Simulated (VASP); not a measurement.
Set up this calculation in VASP 6.6.1, as the native input.

```yaml
Task: single point
Functional: PBE
Potentials_or_basis: VASP PAW PBE potentials, release 64 (Ta_pv, Te)
Cutoff: 500 eV
k_mesh: 7 × 7 × 7
Occupations: fermi-dirac, width 0.05 eV
Spin: no spin polarisation
Dipole_correction: no
Further_INCAR_settings: ALGO = Normal; EDIFF = 1e-06; NBANDS = 16
```

The structure of TaTe lies in POSCAR:

```
TaTe
1.0
    3.6169455900      0.0000000000      0.0000000000
    0.0000000000      3.6169455900      0.0000000000
    0.0000000000      0.0000000000      3.6169455900
Ta Te
1 1
Direct
   -0.0055980000      0.0032170000     -0.0009000000
    0.5081290000      0.5077520000      0.4998350000
```

This cell differs from its parent crystal: atoms moved at random.

These files were run (other wordings do the same):

INCAR

```
SYSTEM = TaTe
PREC = Accurate ; ENCUT = 500
EDIFF = 1E-6 ; ISMEAR = -1
SIGMA = 0.05 ; LREAL = .FALSE.
LASPH = .TRUE. ; NELM = 120
ALGO = Normal ; ISIF = 2
LWAVE = .FALSE. ; LCHARG = .FALSE.
GGA = PE ; NBANDS = 16
GGA_COMPAT = .FALSE.
```

KPOINTS

```
regular mesh
0
G
  7 7 7
  0 0 0
```

Potentials or basis: VASP PAW PBE potentials, release 64 (Ta_pv, Te).

Command:

```console
$ cat potpaw_PBE.64/Ta_pv/POTCAR potpaw_PBE.64/Te/POTCAR > POTCAR
$ mpirun -np 1 vasp_std > vasp.out
```

It gave:

```json
{
 "Pressure": "-16.4 GPa",
 "Largest force": "0.038 eV/Å",
 "Band gap on the k mesh": "zero (an odd number of electrons rules out a gap without spin polarisation)"
}
```

Caveat: the cell differs from its parent crystal (atoms moved at random); the cell stands under tension; spin-orbit coupling is left out, which moves the levels of the heavy elements; an odd number of electrons without spin polarisation forces a metal; a magnetic or distorted state may lie lower.

It took 100 s on 1 thread of Intel Xeon 8481C, on a shared host, peak memory 0.26 GiB.
